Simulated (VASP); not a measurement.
Wanted: the native input for a VASP 6.6.1 run.

```yaml
Task: single point
Functional: r2SCAN
Potentials_or_basis: VASP PAW PBE potentials, release 64 (Mo_sv, S)
Cutoff: 440 eV
k_mesh: 9 × 9 × 1
Occupations: fermi-dirac, width 0.05 eV
Spin: no spin polarisation
Dipole_correction: no
Further_INCAR_settings: ALGO = Normal; EDIFF = 1e-06; NBANDS = 20
```

The system is MoS2, a slab with vacuum.

```
CELL_PARAMETERS angstrom
3.14055 0.00000 0.00000
-1.57027 2.71979 0.00000
0.00000 0.00000 18.00000
ATOMIC_POSITIONS crystal
Mo 0.33333 0.66667 0.50000
S 0.66667 0.33333 0.58658
S 0.66667 0.33333 0.41342
```

One way to write it, as run:

POSCAR

```
MoS2
1.0
    3.1405480000      0.0000000000      0.0000000000
   -1.5702740000      2.7197940000      0.0000000000
    0.0000000000      0.0000000000     18.0000000000
Mo S
1 2
Direct
    0.3333330000      0.6666670000      0.5000000000
    0.6666670000      0.3333330000      0.5865770000
    0.6666670000      0.3333330000      0.4134230000
```

INCAR.step1

```
SYSTEM = MoS2
PREC = Accurate ; ENCUT = 440
ISMEAR = -1 ; SIGMA = 0.05
LREAL = .False. ; LASPH = .True.
NELM = 120 ; NBANDS = 20
GGA = PE ; ALGO = Normal
EDIFF = 1E-5 ; LWAVE = .True.
LCHARG = .False. ; GGA_COMPAT = .False.
NELMDL = -8
```

INCAR.step2

```
SYSTEM = MoS2
PREC = Accurate ; ENCUT = 440
EDIFF = 1E-6 ; ISMEAR = -1
SIGMA = 0.05 ; LREAL = .False.
LASPH = .True. ; NELM = 120
ALGO = Normal ; ISIF = 2
LWAVE = .False. ; LCHARG = .False.
METAGGA = R2SCAN ; LMIXTAU = .True.
NBANDS = 20 ; ISTART = 1
GGA_COMPAT = .False.
```

KPOINTS

```
regular mesh
0
Gamma
  9 9 1
  0 0 0
```

Potentials or basis: VASP PAW PBE potentials, release 64 (Mo_sv, S).

Command:

```sh
$ cat potpaw_PBE.64/Mo_sv/POTCAR potpaw_PBE.64/S/POTCAR > POTCAR
$ cp INCAR.step1 INCAR
$ mpirun -np 1 vasp_std > vasp.out
$ cp INCAR.step2 INCAR
$ mpirun -np 1 vasp_std > vasp.out
```

It gave:

```
Largest force          : 0.168 eV/Å
Band gap on the k mesh : 1.92 eV
```

Caveat: there is no dipole correction, which matters where the two faces differ; the PAW data sets were made with another functional, which shifts forces and pressure a little.

Run time: 2.5 min on 1 thread of Intel Xeon 8481C, with other jobs on the host, peak memory 0.28 GiB.
